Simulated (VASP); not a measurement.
Write the native input for VASP 6.6.1 that does the following.

```yaml
Task: single point
Functional: PBEsol
Potentials_or_basis: VASP PAW PBE potentials, release 64 (Co, O)
Cutoff: 520 eV
k_mesh: 11 × 11 × 11
Occupations: fermi-dirac, width 0.05 eV
Spin: no spin polarisation
Dipole_correction: no
Further_INCAR_settings: ALGO = Normal; EDIFF = 1e-06; NBANDS = 14
```

The structure of CoO lies in POSCAR:

```
CoO
1.0
    0.0000000000      2.1315000000      2.1315000000
    2.1315000000      0.0000000000      2.1315000000
    2.1315000000      2.1315000000      0.0000000000
Co O
1 1
Direct
    0.0000000000      0.0000000000      0.0000000000
    0.5000000000      0.5000000000      0.5000000000
```

One way to write it, as run:

INCAR

```
ALGO = Normal
EDIFF = 1E-6
ENCUT = 520
GGA = PS
ISIF = 2
ISMEAR = -1
LASPH = T
LCHARG = T
LELF = T
LREAL = F
LVHAR = T
LWAVE = F
NBANDS = 14
NELM = 100
PREC = Accurate
SIGMA = 0.05
```

KPOINTS

```
k-points
0
Gamma
  11 11 11
```

Potentials or basis: VASP PAW PBE potentials, release 64 (Co, O).

Launch:

```console
$ cat potpaw_PBE.64/Co/POTCAR potpaw_PBE.64/O/POTCAR > POTCAR
$ mpirun -np 1 vasp_std > vasp.out
```

Results of the run:

The pressure is -28.4 GPa and the band gap on the k mesh is zero (an odd number of electrons rules out a gap without spin polarisation).

Caveat: the cell stands under tension; the PAW data sets were made with another functional, which shifts forces and pressure a little; an odd number of electrons without spin polarisation forces a metal; a magnetic or distorted state may lie lower; the run has no spin polarisation; semilocal functionals often make such compounds metallic where correlation or magnetic order opens a gap, which also shifts bond lengths.

Wall time 12 s on 1 thread of Intel Xeon 8259CL, on a shared host, peak memory 0.15 GiB.
